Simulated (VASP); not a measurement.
# SnTe (Fm-3m) in VASP: single point with PBEsol

Aim: the single point of SnTe with PBEsol.

Program: VASP 6.6.1. These are calculated values, not measurements. Logs are shortened: lines on timing, memory, paths and dates and some standing lists are left out, and cuts for length are marked.

**1. The cell of the first run**

It takes space group Fm-3m (No. 225, cubic). The conventional cell has a = 6.320 Å, b = 6.320 Å, c = 6.320 Å, α = 90.00°, β = 90.00°, γ = 90.00°. Sn (site symmetry m-3m) has 6 Te at 3.16 Å within 4.2 Å. Within 4.2 Å of Te (site symmetry m-3m) lie 6 Sn at 3.16 Å.

**2. Single point, PBEsol**

INCAR

```
PREC = Accurate
ENCUT = 500
EDIFF = 1E-6
ISMEAR = 0
SIGMA = 0.1
LREAL = False
LASPH = True
NELM = 120
ALGO = Normal
ISIF = 2
LWAVE = False
LCHARG = False
GGA = PS
NBANDS = 17
GGA_COMPAT = False
```

KPOINTS

```
regular mesh
0
Gamma
  6 6 6
```

POSCAR

```
SnTe
1.0
    0.0000000000      3.1600000000      3.1600000000
    3.1600000000      0.0000000000      3.1600000000
    3.1600000000      3.1600000000      0.0000000000
Sn Te
1 1
Direct
    0.0000000000      0.0000000000      0.0000000000
    0.5000000000      0.5000000000      0.5000000000
```

Potentials or basis: VASP PAW PBE potentials, release 64 (Sn_d, Te).

Started as:

```sh
> cat potpaw_PBE.64/Sn_d/POTCAR potpaw_PBE.64/Te/POTCAR > POTCAR
> mpirun -np 1 vasp_std > vasp.out
```

OUTCAR:

```text
PREC = Accurate
   ENCUT = 500
   EDIFF = 1E-6
   ISMEAR = 0
   LREAL = False
   LASPH = True
   NELM = 120
   ISIF = 2
   GGA = PS

 ion  position               nearest neighbor table
   1  0.000  0.000  0.000-   2 3.16   2 3.16   2 3.16   2 3.16   2 3.16   2 3.16
   2  0.500  0.500  0.500-   1 3.16   1 3.16   1 3.16   1 3.16   1 3.16   1 3.16

  LATTYP: Found a face centered cubic cell.
 ALAT       =     6.3200000000

  Lattice vectors:

 A1 = (   0.0000000000,   3.1600000000,   3.1600000000)
 A2 = (   3.1600000000,   0.0000000000,   3.1600000000)
 A3 = (   3.1600000000,   3.1600000000,   0.0000000000)

Analysis of symmetry for initial positions (statically):
=====================================================================
 Subroutine PRICEL returns:
 Original cell was already a primitive cell.

 Routine SETGRP: Setting up the symmetry group for a
 face centered cubic supercell.

 Subroutine GETGRP returns: Found 48 space group operations
 (whereof 48 operations were pure point group operations)
 out of a pool of 48 trial point group operations.

The static configuration has the point symmetry O_h .

Analysis of symmetry for dynamics (positions and initial velocities):
=====================================================================
 Subroutine PRICEL returns:
 Original cell was already a primitive cell.

 Routine SETGRP: Setting up the symmetry group for a
 face centered cubic supercell.

 Subroutine GETGRP returns: Found 48 space group operations
 (whereof 48 operations were pure point group operations)
 out of a pool of 48 trial point group operations.

The dynamic configuration has the point symmetry O_h .

 Subroutine INISYM returns: Found 48 space group operations
 (whereof 48 operations are pure point group operations),
 and found     1 'primitive' translations

----------------------------------------------------------------------------------------

                                     Primitive cell

  volume of cell :      63.1090

  direct lattice vectors                    reciprocal lattice vectors
     0.000000000  3.160000000  3.160000000    -0.158227848  0.158227848  0.158227848
     3.160000000  0.000000000  3.160000000     0.158227848 -0.158227848  0.158227848
     3.160000000  3.160000000  0.000000000     0.158227848  0.158227848 -0.158227848

  length of vectors
     4.468914857  4.468914857  4.468914857     0.274058672  0.274058672  0.274058672

  position of ions in fractional coordinates (direct lattice)
     0.000000000  0.000000000  0.000000000
     0.500000000  0.500000000  0.500000000

  ion indices of the primitive-cell ions
   primitive index   ion index
                 1           1
                 2           2

----------------------------------------------------------------------------------------

 KPOINTS: regular mesh

Automatic generation of k-mesh.
 Grid dimensions read from file:
 generate k-points for:    6    6    6

 Generating k-lattice:

  Cartesian coordinates                     Fractional coordinates (reciprocal lattice)
    -0.026371308  0.026371308  0.026371308     0.166666667  0.000000000  0.000000000
     0.026371308 -0.026371308  0.026371308     0.000000000  0.166666667  0.000000000
     0.026371308  0.026371308 -0.026371308     0.000000000  0.000000000  0.166666667

  Length of vectors
     0.045676445  0.045676445  0.045676445

  Shift w.r.t. Gamma in fractional coordinates (k-lattice)
     0.000000000  0.000000000  0.000000000

 Subroutine IBZKPT returns following result:
 ===========================================

 Found     16 irreducible k-points:

 Following reciprocal coordinates:
            Coordinates               Weight
  0.000000  0.000000  0.000000      1.000000
  0.166667  0.000000  0.000000      8.000000
  0.333333  0.000000  0.000000      8.000000
  0.500000  0.000000  0.000000      4.000000
  0.166667  0.166667  0.000000      6.000000
  0.333333  0.166667  0.000000     24.000000
[... 8 lines left out ...]
 -0.333333  0.333333  0.166667     24.000000
 -0.333333  0.500000  0.166667     12.000000
   k-points           NKPTS =     16   k-points in BZ     NKDIM =     16   number of bands    NBANDS=     17
   number of dos      NEDOS =    301   number of ions     NIONS =      2
   total plane-waves  NPLWV =  46656
   dimension x,y,z NGX =    36 NGY =   36 NGZ =   36
   dimension x,y,z NGXF=    72 NGYF=   72 NGZF=   72
   ions per type =               1   1
   NGX,Y,Z   is equivalent  to a cutoff of  13.39, 13.39, 13.39 a.u.
   NGXF,Y,Z  is equivalent  to a cutoff of  26.78, 26.78, 26.78 a.u.
 SYSTEM =  unknown system
   PREC   = accura    normal or accurate (medium, high low for compatibility)
   ISTART =      0    job   : 0-new  1-cont  2-samecut
   ICHARG =      2    charge: 1-file 2-atom 10-const
   ISPIN  =      1    spin polarized calculation?
   LNONCOLLINEAR =      F non collinear calculations
   LSORBIT =      F    spin-orbit coupling
   LASPH  =      T    aspherical Exc in radial PAW
   ENCUT  =  500.0 eV  36.75 Ry    6.06 a.u.   8.15  8.15  8.15*2*pi/ulx,y,z
   NELM   =    120;   NELMIN=  2; NELMDL= -5     # of ELM steps
   EDIFF  = 0.1E-05   stopping-criterion for ELM
   LREAL  =      F    real-space projection
   EDIFFG = 0.1E-04   stopping-criterion for IOM
   NSW    =      0    number of steps for IOM
   IBRION =     -1    ionic relax: 0-MD 1-quasi-New 2-CG
   NFREE  =      0    steps in history (QN), initial steepest desc. (CG)
   ISIF   =      2    stress and relaxation
   ISYM   =      2    0-nonsym 1-usesym 2-fastsym
   POTIM  = 0.5000    time-step for ionic-motion
   TEBEG  =    0.0;   TEEND  =   0.0 temperature during run
   PSTRESS=    0.0 pullay stress
   NELECT =      20.0000    total number of electrons
   NUPDOWN=      -1.0000    fix difference up-down
   EMIN   =  10.00;   EMAX   =-10.00  energy-range for DOS
   EFERMI =   0.00;   METHOD = LEGACY
   ISMEAR =     0;   SIGMA  =   0.10  broadening in eV -4-tet -1-fermi 0-gaus
   EFERMI_NEDOS =   21; number of points for ismear=-14 and -15
   IALGO  =     38    algorithm
   IMIX   =      4    mixing-type and parameters
     AMIX     =   0.40;   BMIX     =  1.00
     AMIX_MAG =   1.60;   BMIX_MAG =  1.00
  volume/ion in A,a.u.               =      31.55       212.94
  Fermi-wavevector in a.u.,A,eV,Ry     =   1.116146  2.109210 16.949897  1.245782
  Thomas-Fermi vector in A             =   2.252757
   LORBIT       =      0    0 simple, 1 ext, 2 COOP (PROOUT), +10 PAW based schemes
   GGA     = PS    functional components
   LHFCALC =     F    Hartree Fock is set to
   AEXX    =    0.0000 exact exchange contribution
   IVDW    =     0    specifies the selected vdW correction
   LEPSILON=     F    determine dielectric tensor
   LRPA    =     F    only Hartree local field effects (RPA)
 non-spin polarized calculation
 Gauss-broadening in eV      SIGMA  =   0.10
  energy-cutoff  :      500.00
  volume of cell :       63.11
 maximum number of plane-waves:      1639
 NGX is ok and might be reduce to    36

 number of electron      19.9999999 magnetization

 Free energy of the ion-electron system (eV)
  ---------------------------------------------------
  ext. energy  EPLUGINS =         0.00000000
  ---------------------------------------------------
  free energy    TOTEN  =        -8.33922331 eV

  energy without entropy =       -8.33773624  energy(sigma->0) =       -8.33847977

 E-fermi :   6.7043     XC(G=0):  -9.6179

 val. band max:        6.6460170848   @ k =   0.5000   0.0000   0.0000
 cond. band min:       6.7626652439   @ k =   0.5000   0.0000   0.0000
 fundamental gap:      0.1166481591
 Fermi energy:         6.7043410614

 k-point     1 :       0.0000    0.0000    0.0000
  band No.  band energies     occupation
      1     -15.0977      2.00000
      2     -15.0977      2.00000
      3     -15.0909      2.00000
      4     -15.0909      2.00000
      5     -15.0909      2.00000
      6      -6.0632      2.00000
[... 9 lines left out ...]
     16      11.4243      0.00000
     17      13.4015      0.00000

 k-point     2 :       0.1667    0.0000    0.0000
  band No.  band energies     occupation
      1     -15.0987      2.00000
      2     -15.0987      2.00000
      3     -15.0905      2.00000
      4     -15.0893      2.00000
      5     -15.0893      2.00000
      6      -5.8343      2.00000
[... 9 lines left out ...]
     16      11.9814      0.00000
     17      15.0884      0.00000

 k-point     3 :       0.3333    0.0000    0.0000
  band No.  band energies     occupation
      1     -15.1013      2.00000
      2     -15.1013      2.00000
      3     -15.0897      2.00000
      4     -15.0859      2.00000
      5     -15.0859      2.00000
      6      -5.2392      2.00000
[... 9 lines left out ...]
     16      13.4994      0.00000
     17      17.2429      0.00000

 k-point     4 :       0.5000    0.0000    0.0000
  band No.  band energies     occupation
      1     -15.1026      2.00000
      2     -15.1026      2.00000
      3     -15.0893      2.00000
      4     -15.0841      2.00000
      5     -15.0841      2.00000
      6      -4.7984      2.00000
[... 9 lines left out ...]
     16      15.5226      0.00000
     17      15.5226      0.00000

 k-point     5 :       0.1667    0.1667    0.0000
  band No.  band energies     occupation
      1     -15.1013      2.00000
      2     -15.0965      2.00000
      3     -15.0918      2.00000
      4     -15.0883      2.00000
      5     -15.0883      2.00000
      6      -5.7595      2.00000
[... 9 lines left out ...]
     16      12.8495      0.00000
     17      13.8656      0.00000

 k-point     6 :       0.3333    0.1667    0.0000
  band No.  band energies     occupation
      1     -15.1045      2.00000
      2     -15.0973      2.00000
      3     -15.0914      2.00000
      4     -15.0860      2.00000
      5     -15.0851      2.00000
      6      -5.2873      2.00000
[... 9 lines left out ...]
     16      14.3443      0.00000
     17      15.7294      0.00000

 k-point     7 :       0.5000    0.1667    0.0000
  band No.  band energies     occupation
      1     -15.1053      2.00000
      2     -15.1000      2.00000
      3     -15.0891      2.00000
      4     -15.0850      2.00000
      5     -15.0833      2.00000
      6      -4.7404      2.00000
[... 9 lines left out ...]
     16      15.6043      0.00000
     17      16.0875      0.00000

 k-point     8 :      -0.3333    0.1667    0.0000
  band No.  band energies     occupation
      1     -15.1029      2.00000
      2     -15.1015      2.00000
      3     -15.0884      2.00000
      4     -15.0852      2.00000
      5     -15.0850      2.00000
      6      -4.8864      2.00000
[... 9 lines left out ...]
     16      14.7587      0.00000
     17      16.4956      0.00000

 k-point     9 :      -0.1667    0.1667    0.0000
  band No.  band energies     occupation
      1     -15.1009      2.00000
      2     -15.0995      2.00000
      3     -15.0899      2.00000
      4     -15.0881      2.00000
      5     -15.0865      2.00000
      6      -5.4800      2.00000
[... 9 lines left out ...]
     16      14.1009      0.00000
     17      14.4910      0.00000

 k-point    10 :       0.3333    0.3333    0.0000
  band No.  band energies     occupation
      1     -15.1099      2.00000
      2     -15.0941      2.00000
      3     -15.0937      2.00000
      4     -15.0830      2.00000
      5     -15.0830      2.00000
      6      -5.0016      2.00000
[... 9 lines left out ...]
     16      15.5759      0.00000
     17      15.9111      0.00000

 k-point    11 :       0.5000    0.3333    0.0000
  band No.  band energies     occupation
      1     -15.1114      2.00000
      2     -15.0952      2.00000
      3     -15.0927      2.00000
      4     -15.0821      2.00000
      5     -15.0814      2.00000
      6      -4.5942      2.00000
[... 9 lines left out ...]
     16      16.1918      0.00000
     17      16.7868      0.00000

 k-point    12 :      -0.3333    0.3333    0.0000
  band No.  band energies     occupation
      1     -15.1078      2.00000
      2     -15.0985      2.00000
      3     -15.0887      2.00000
      4     -15.0846      2.00000
      5     -15.0827      2.00000
      6      -4.5209      2.00000
[... 9 lines left out ...]
     16      14.3153      0.00000
     17      16.5991      0.00000

 k-point    13 :       0.5000    0.5000    0.0000
  band No.  band energies     occupation
      1     -15.1147      2.00000
      2     -15.0946      2.00000
      3     -15.0930      2.00000
      4     -15.0802      2.00000
      5     -15.0802      2.00000
      6      -4.5032      2.00000
[... 9 lines left out ...]
     16      17.1593      0.00000
     17      17.6726      0.00000

 k-point    14 :       0.5000    0.3333    0.1667
  band No.  band energies     occupation
      1     -15.1071      2.00000
      2     -15.0977      2.00000
      3     -15.0906      2.00000
      4     -15.0845      2.00000
      5     -15.0831      2.00000
      6      -4.8208      2.00000
[... 9 lines left out ...]
     16      15.0206      0.00000
     17      15.6832      0.00000

 k-point    15 :      -0.3333    0.3333    0.1667
  band No.  band energies     occupation
      1     -15.1076      2.00000
      2     -15.0988      2.00000
      3     -15.0877      2.00000
      4     -15.0868      2.00000
      5     -15.0816      2.00000
      6      -4.5205      2.00000
[... 9 lines left out ...]
     16      16.5282      0.00000
     17      16.6004      0.00000

 k-point    16 :      -0.3333    0.5000    0.1667
  band No.  band energies     occupation
      1     -15.1110      2.00000
      2     -15.0962      2.00000
      3     -15.0912      2.00000
      4     -15.0839      2.00000
      5     -15.0802      2.00000
      6      -4.4384      2.00000
[... 9 lines left out ...]
     16      16.7443      0.00000
     17      17.9134      0.00000

------------------------ aborting loop because EDIFF is reached ----------------------------------------

  FORCE on cell =-STRESS in cart. coord.  units (eV):
  Direction    XX          YY          ZZ          XY          YZ          ZX
  --------------------------------------------------------------------------------------
  -------------------------------------------------------------------------------------
  Total       -0.2887940     -0.2887940     -0.2887940     -0.0000000     -0.0000000      0.0000000
  in kB       -7.3317469     -7.3317469     -7.3317469     -0.0000000     -0.0000000      0.0000000
  external PRESSURE =      -7.3317469 kB  Pullay stress =       0.0000000 kB

 VOLUME and BASIS-vectors are now :
 -----------------------------------------------------------------------------
  energy-cutoff  :      500.00
  volume of cell :       63.11
      direct lattice vectors                 reciprocal lattice vectors
     0.000000000  3.160000000  3.160000000    -0.158227848  0.158227848  0.158227848
     3.160000000  0.000000000  3.160000000     0.158227848 -0.158227848  0.158227848
     3.160000000  3.160000000  0.000000000     0.158227848  0.158227848 -0.158227848

 POSITION                                       TOTAL-FORCE (eV/Angst)
 -----------------------------------------------------------------------------------
      0.00000      0.00000      0.00000        -0.000000      0.000000     -0.000000
      3.16000      3.16000      3.16000         0.000000     -0.000000      0.000000
 -----------------------------------------------------------------------------------
    total drift:                               -0.000000      0.000000      0.000000

  FREE ENERGIE OF THE ION-ELECTRON SYSTEM (eV)
  ---------------------------------------------------
  free  energy   TOTEN  =        -8.3392233082 eV

  energy  without entropy=       -8.3377362405  energy(sigma->0) =       -8.33847977
```

Run time: 24 s. Hardware: 1 thread of Intel Xeon 8481C, shared host; peak memory 0.2 GiB.

What came out:

- Free energy: -8.3392 eV
- Pressure: -0.7 GPa
- Band gap on the k mesh: 0.12 eV

Caveat: semilocal functionals underestimate gaps, and a narrow one can read as zero; the PAW data sets were made with another functional, which shifts forces and pressure a little; spin-orbit coupling is left out, which moves the levels of the heavy elements. A k mesh can miss the band edges.
